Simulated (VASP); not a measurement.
# WS2 (R3m) in VASP: notebook

Runs on WS2. Level: r2SCAN. Tasks: single point.

Everything below comes from runs of VASP 6.6.1. Logs are shortened: lines on timing, memory, paths and dates and some standing lists are left out, and cuts for length are marked.

**1. The cell of the first run**

It takes space group R3m (No. 160, trigonal). The conventional cell has a = 2.928 Å, b = 2.928 Å, c = 18.072 Å, α = 90.00°, β = 90.00°, γ = 120.00°. W (site symmetry 3m) has 6 S at 2.22 Å and 6 W at 2.93 Å within 3.0 Å. S (site symmetry 3m) has 3 W at 2.22 Å and 7 S at 2.87 to 2.93 Å within 3.0 Å. Within 3.0 Å of S (site symmetry 3m) lie 3 W at 2.22 Å and 7 S at 2.87 to 2.93 Å.

**2. Single point, r2SCAN (strain -0.080 along x and y, -0.080 along z)**

POSCAR reads:

```
WS2
1.0
    1.4638412164      0.8451491203      6.0240254977
   -1.4638412164      0.8451491203      6.0240254977
    0.0000000000     -1.6902982406      6.0240254977
W S
1 2
Direct
    0.9993259061      0.9993259061      0.9993259061
    0.7453559600      0.7453559600      0.7453559600
    0.5866181338      0.5866181338      0.5866181338
```

INCAR.step1 reads:

```
PREC     = Accurate       # precision mode
ENCUT    = 520            # plane-wave cutoff, eV
ISMEAR   = 0              # smearing method
SIGMA    = 0.05           # smearing width, eV
LREAL    = F              # projectors in reciprocal space
LASPH    = T              # aspherical terms in the spheres
NELM     = 100            # most SCF steps
NBANDS   = 20             # bands
GGA      = PE             # functional
ALGO     = Normal         # electronic algorithm
EDIFF    = 1E-4           # SCF threshold, eV
LWAVE    = T              # write WAVECAR
LCHARG   = F              # write CHGCAR
```

INCAR.step2 reads:

```
PREC     = Accurate       # precision mode
ENCUT    = 520            # plane-wave cutoff, eV
EDIFF    = 1E-6           # SCF threshold, eV
ISMEAR   = 0              # smearing method
SIGMA    = 0.05           # smearing width, eV
LREAL    = F              # projectors in reciprocal space
LASPH    = T              # aspherical terms in the spheres
NELM     = 100            # most SCF steps
ALGO     = Normal         # electronic algorithm
ISIF     = 2              # what is computed and relaxed
LWAVE    = F              # write WAVECAR
LCHARG   = T              # write CHGCAR
METAGGA  = R2SCAN         # meta-GGA
LMIXTAU  = T            
LELF     = T              # ELF
LVHAR    = T            
NBANDS   = 20             # bands
ISTART   = 1
```

KPOINTS reads:

```
Automatic mesh
0
Gamma
  12 12 12
```

Potentials or basis: VASP PAW PBE potentials, release 64 (W_sv, S).

The run is started by

```
$ cat potpaw_PBE.64/W_sv/POTCAR potpaw_PBE.64/S/POTCAR > POTCAR
$ cp INCAR.step1 INCAR
$ mpirun -np 1 vasp_std > vasp.out
$ cp INCAR.step2 INCAR
$ mpirun -np 1 vasp_std > vasp.out
```

OUTCAR:

```text
PREC = Accurate
   ENCUT = 520
   EDIFF = 1E-6
   ISMEAR = 0
   LREAL = F
   LASPH = T
   NELM = 100
   ISIF = 2
   METAGGA = R2SCAN
   ISTART = 1

 ion  position               nearest neighbor table
   1  0.999  0.999  0.999-   2 2.22   2 2.22   2 2.22   3 2.22   3 2.22   3 2.22
   2  0.745  0.745  0.745-   1 2.22   1 2.22   1 2.22
   3  0.587  0.587  0.587-   1 2.22   1 2.22   1 2.22

  LATTYP: Found a trigonal (rhomboedric) cell.
 ALAT       =     6.2566757419
 COS(alpha) =     0.8905210453

  Lattice vectors:

 A1 = (   1.4638412164,   0.8451491203,   6.0240254977)
 A2 = (  -1.4638412164,   0.8451491203,   6.0240254977)
 A3 = (   0.0000000000,  -1.6902982406,   6.0240254977)

Analysis of symmetry for initial positions (statically):
=====================================================================
 Subroutine PRICEL returns:
 Original cell was already a primitive cell.

 Routine SETGRP: Setting up the symmetry group for a
 trigonal (rhombohedral) supercell.

 Subroutine GETGRP returns: Found  6 space group operations
 (whereof  6 operations were pure point group operations)
 out of a pool of 12 trial point group operations.

The static configuration has the point symmetry C_3v.

Analysis of symmetry for dynamics (positions and initial velocities):
=====================================================================
 Subroutine PRICEL returns:
 Original cell was already a primitive cell.

 Routine SETGRP: Setting up the symmetry group for a
 trigonal (rhombohedral) supercell.

 Subroutine GETGRP returns: Found  6 space group operations
 (whereof  6 operations were pure point group operations)
 out of a pool of 12 trial point group operations.

The dynamic configuration has the point symmetry C_3v.

 Subroutine INISYM returns: Found  6 space group operations
 (whereof  6 operations are pure point group operations),
 and found     1 'primitive' translations

----------------------------------------------------------------------------------------

                                     Primitive cell

  volume of cell :      44.7162

  direct lattice vectors                    reciprocal lattice vectors
     1.463841216  0.845149120  6.024025498     0.341567101  0.197203857  0.055333984
    -1.463841216  0.845149120  6.024025498    -0.341567101  0.197203857  0.055333984
     0.000000000 -1.690298241  6.024025498     0.000000000 -0.394407715  0.055333984
[... 83 lines left out ...]
   LASPH  =      T    aspherical Exc in radial PAW
   ENCUT  =  520.0 eV  38.22 Ry    6.18 a.u.  11.63 11.63 11.63*2*pi/ulx,y,z
   NELM   =    100;   NELMIN=  2; NELMDL=  0     # of ELM steps
   EDIFF  = 0.1E-05   stopping-criterion for ELM
   LREAL  =      F    real-space projection
   EDIFFG = 0.1E-04   stopping-criterion for IOM
   NSW    =      0    number of steps for IOM
   IBRION =     -1    ionic relax: 0-MD 1-quasi-New 2-CG
   NFREE  =      0    steps in history (QN), initial steepest desc. (CG)
   ISIF   =      2    stress and relaxation
   ISYM   =      2    0-nonsym 1-usesym 2-fastsym
   POTIM  = 0.5000    time-step for ionic-motion
   TEBEG  =    0.0;   TEEND  =   0.0 temperature during run
   PSTRESS=    0.0 pullay stress
   NELECT =      26.0000    total number of electrons
   NUPDOWN=      -1.0000    fix difference up-down
   EMIN   =  10.00;   EMAX   =-10.00  energy-range for DOS
   EFERMI =   0.00;   METHOD = LEGACY
   ISMEAR =     0;   SIGMA  =   0.05  broadening in eV -4-tet -1-fermi 0-gaus
   EFERMI_NEDOS =   21; number of points for ismear=-14 and -15
   IALGO  =     38    algorithm
   IMIX   =      4    mixing-type and parameters
     AMIX     =   0.40;   BMIX     =  1.00
     AMIX_MAG =   1.60;   BMIX_MAG =  1.00
  volume/ion in A,a.u.               =      14.91       100.59
  Fermi-wavevector in a.u.,A,eV,Ry     =   1.366399  2.582119 25.402701  1.867046
  Thomas-Fermi vector in A             =   2.492543
   LORBIT       =      0    0 simple, 1 ext, 2 COOP (PROOUT), +10 PAW based schemes
   METAGGA = R2SCAN    functional components
   LHFCALC =     F    Hartree Fock is set to
   AEXX    =    0.0000 exact exchange contribution
   IVDW    =     0    specifies the selected vdW correction
   LEPSILON=     F    determine dielectric tensor
   LRPA    =     F    only Hartree local field effects (RPA)
 non-spin polarized calculation
 Gauss-broadening in eV      SIGMA  =   0.05
  energy-cutoff  :      520.00
  volume of cell :       44.72
 maximum number of plane-waves:      1261
   NGX = 23   NGY = 23   NGZ = 23

 number of electron      26.0000000 magnetization

 Free energy of the ion-electron system (eV)
  ---------------------------------------------------
  ext. energy  EPLUGINS =         0.00000000
  ---------------------------------------------------
  free energy    TOTEN  =       -67.92768292 eV

  energy without entropy =      -67.92768292  energy(sigma->0) =      -67.92768292

 E-fermi :  10.0523     XC(G=0): -12.4872

 val. band max:        9.6910334156   @ k =   0.5000   0.5000   0.5000
 cond. band min:      10.9806581607   @ k =  -0.1667   0.1667   0.0000
 fundamental gap:      1.2896247452
 Fermi energy:        10.0522851238

 k-point     1 :       0.0000    0.0000    0.0000
  band No.  band energies     occupation
      1     -66.5224      2.00000
      2     -30.5642      2.00000
      3     -30.0051      2.00000
      4     -30.0051      2.00000
      5      -8.5512      2.00000
      6      -5.5585      2.00000
[... 541 lines left out ...]
     19      19.4551      0.00000
     20      19.6623      0.00000

 [... further k-points ...]

------------------------ aborting loop because EDIFF is reached ----------------------------------------

  FORCE on cell =-STRESS in cart. coord.  units (eV):
  Direction    XX          YY          ZZ          XY          YZ          ZX
  --------------------------------------------------------------------------------------
  -------------------------------------------------------------------------------------
  Total       18.4413686     18.4413686     19.2600118      0.0000000      0.0000000      0.0000000
  in kB      660.7518125    660.7518124    690.0836939      0.0000000      0.0000000      0.0000000
  external PRESSURE =     670.5291063 kB  Pullay stress =       0.0000000 kB

 VOLUME and BASIS-vectors are now :
 -----------------------------------------------------------------------------
  energy-cutoff  :      520.00
  volume of cell :       44.72
      direct lattice vectors                 reciprocal lattice vectors
     1.463841216  0.845149120  6.024025498     0.341567101  0.197203857  0.055333984
    -1.463841216  0.845149120  6.024025498    -0.341567101  0.197203857  0.055333984
     0.000000000 -1.690298241  6.024025498     0.000000000 -0.394407715  0.055333984

 POSITION                                       TOTAL-FORCE (eV/Angst)
 -----------------------------------------------------------------------------------
      0.00000      0.00000     18.05989         0.000000     -0.000000     -0.000294
      0.00000      0.00000     13.47013         0.000000      0.000000      6.435999
      0.00000      0.00000     10.60141         0.000000     -0.000000     -6.435705
 -----------------------------------------------------------------------------------
    total drift:                                0.000000      0.000000      0.000039

  FREE ENERGIE OF THE ION-ELECTRON SYSTEM (eV)
  ---------------------------------------------------
  free  energy   TOTEN  =       -67.9276829159 eV

  energy  without entropy=      -67.9276829159  energy(sigma->0) =      -67.92768292
```

OSZICAR.step1:

```text
N       E                     dE             d eps       ncg     rms          rms(c)
DAV:   1     0.213248289802E+03    0.21325E+03   -0.13283E+04  7560   0.133E+03
DAV:   2    -0.115340599503E+02   -0.22478E+03   -0.21699E+03  8668   0.361E+02
DAV:   3    -0.223256107231E+02   -0.10792E+02   -0.10683E+02  9528   0.746E+01
DAV:   4    -0.224743636081E+02   -0.14875E+00   -0.14863E+00  9036   0.932E+00
DAV:   5    -0.224768294166E+02   -0.24658E-02   -0.24657E-02  9296   0.126E+00    0.447E+01
DAV:   6    -0.215453225246E+02    0.93151E+00   -0.21989E+00  8700   0.116E+01    0.209E+01
DAV:   7    -0.214036176561E+02    0.14170E+00   -0.61519E-01  8164   0.482E+00    0.486E+00
DAV:   8    -0.214006526326E+02    0.29650E-02   -0.12768E-01  8512   0.223E+00    0.197E+00
DAV:   9    -0.213975441532E+02    0.31085E-02   -0.84358E-03  9772   0.668E-01    0.104E+00
DAV:  10    -0.213970571856E+02    0.48697E-03   -0.47687E-03  8672   0.456E-01    0.238E-01
DAV:  11    -0.213970814524E+02   -0.24267E-04   -0.21984E-04  7524   0.123E-01
   1 F= -.21397081E+02 E0= -.21397081E+02  d E =-.198996E-36
```

It took 21 min on 1 thread of AMD EPYC 9R45 (Zen 5), shared host; peak memory 0.43 GiB.

What came out:

```
Free energy            : -67.9277 eV
Pressure               : 67.1 GPa
Largest force          : 6.436 eV/Å
Band gap on the k mesh : 1.29 eV (least direct gap 2.58 eV)
```

Forces in eV/Å, atoms in the order of the input:
```
W    0.000  0.000  0.000
S    0.000  0.000  6.436
S    0.000  0.000 -6.436
```

Levels at points of the mesh, in eV from the valence-band top:
| k point | band 10 | band 11 | band 12 | band 13 | band 14 | band 15 | band 16 | band 17 |
| --- | --- | --- | --- | --- | --- | --- | --- | --- |
| (0.00, 0.00, 0.00) | -3.00 | -3.00 | -2.17 | -1.83 | 2.94 | 2.94 | 3.72 | 3.72 |
| (0.50, 0.00, 0.00) | -5.48 | -3.07 | -2.15 | -2.05 | 3.27 | 3.46 | 4.34 | 5.44 |
| (0.50, 0.50, 0.00) | -5.43 | -3.70 | -2.19 | -1.89 | 3.23 | 3.67 | 4.01 | 5.94 |
| (0.50, 0.50, 0.50) | -4.46 | -2.98 | -2.98 | 0.00 | 3.01 | 3.01 | 3.60 | 3.60 |

Caveat: the cell differs from its parent crystal (strain -0.080 along x and y, -0.080 along z); the cell stands under pressure; the PAW data sets were made with another functional, which shifts forces and pressure a little; spin-orbit coupling is left out, which moves the levels of the heavy elements. A k mesh can miss the band edges.

**3. Single point, r2SCAN (strain -0.080 along x and y, -0.040 along z)**

POSCAR reads:

```
WS2
1.0
    1.4638412164      0.8451491203      6.2859396497
   -1.4638412164      0.8451491203      6.2859396497
    0.0000000000     -1.6902982406      6.2859396497
W S
1 2
Direct
    0.9993259061      0.9993259061      0.9993259061
    0.7453559600      0.7453559600      0.7453559600
    0.5866181338      0.5866181338      0.5866181338
```

INCAR.step1 reads:

```
SYSTEM = WS2
ALGO = Normal
EDIFF = 1E-4
ENCUT = 520
GGA = PE
ISMEAR = 0
LASPH = .True.
LCHARG = .False.
LREAL = .False.
LWAVE = .True.
NBANDS = 20
NELM = 100
PREC = Accurate
SIGMA = 0.05
```

INCAR.step2 reads:

```
SYSTEM = WS2
ALGO = Normal
EDIFF = 1E-6
ENCUT = 520
ISIF = 2
ISMEAR = 0
ISTART = 1
LASPH = .True.
LCHARG = .True.
LELF = .True.
LMIXTAU = .True.
LREAL = .False.
LVHAR = .True.
LWAVE = .False.
METAGGA = R2SCAN
NBANDS = 20
NELM = 100
PREC = Accurate
SIGMA = 0.05
```

KPOINTS reads:

```
k-points
0
Gamma
  12 12 12
  0 0 0
```

Potentials or basis: VASP PAW PBE potentials, release 64 (W_sv, S).

The run is started by

```
$ cat potpaw_PBE.64/W_sv/POTCAR potpaw_PBE.64/S/POTCAR > POTCAR
$ cp INCAR.step1 INCAR
$ mpirun -np 1 vasp_std > vasp.out
$ cp INCAR.step2 INCAR
$ mpirun -np 1 vasp_std > vasp.out
```

Run time: 21 min. Hardware: 1 thread of AMD EPYC 9R45 (Zen 5), shared host; peak memory 0.43 GiB.

The run converged. Its results:

* Free energy: -68.6204 eV
* Pressure: 50.6 GPa
* Largest force: 4.293 eV/Å
* Band gap on the k mesh: 1.59 eV (least direct gap 2.88 eV)

Forces in eV/Å, atoms in the order of the input:
```
W    0.000  0.000  0.000
S    0.000  0.000  4.293
S    0.000  0.000 -4.293
```

Stress tensor (GPa, compression positive):
```
53.14  0.00  0.00
 0.00 53.14  0.00
 0.00  0.00 45.59
```

Levels at points of the mesh, in eV from the valence-band top:
```
           k point  band 10  band 11  band 12  band 13  band 14  band 15  band 16  band 17
(0.00, 0.00, 0.00)    -2.10    -2.06    -2.06    -1.53     3.52     3.52     3.99     3.99
(0.50, 0.00, 0.00)    -4.55    -2.81    -1.61    -1.33     3.74     3.95     4.72     5.71
(0.50, 0.50, 0.00)    -4.51    -3.31    -1.43    -1.37     3.92     4.04     4.37     6.09
(0.50, 0.50, 0.50)    -3.81    -2.04    -2.04     0.00     3.57     3.57     3.91     3.91
```

Caveat: the cell differs from its parent crystal (strain -0.080 along x and y, -0.040 along z); the stress differs along the axes, from 46 to 53 GPa; the PAW data sets were made with another functional, which shifts forces and pressure a little; spin-orbit coupling is left out, which moves the levels of the heavy elements.

[end of part 1 of 2]
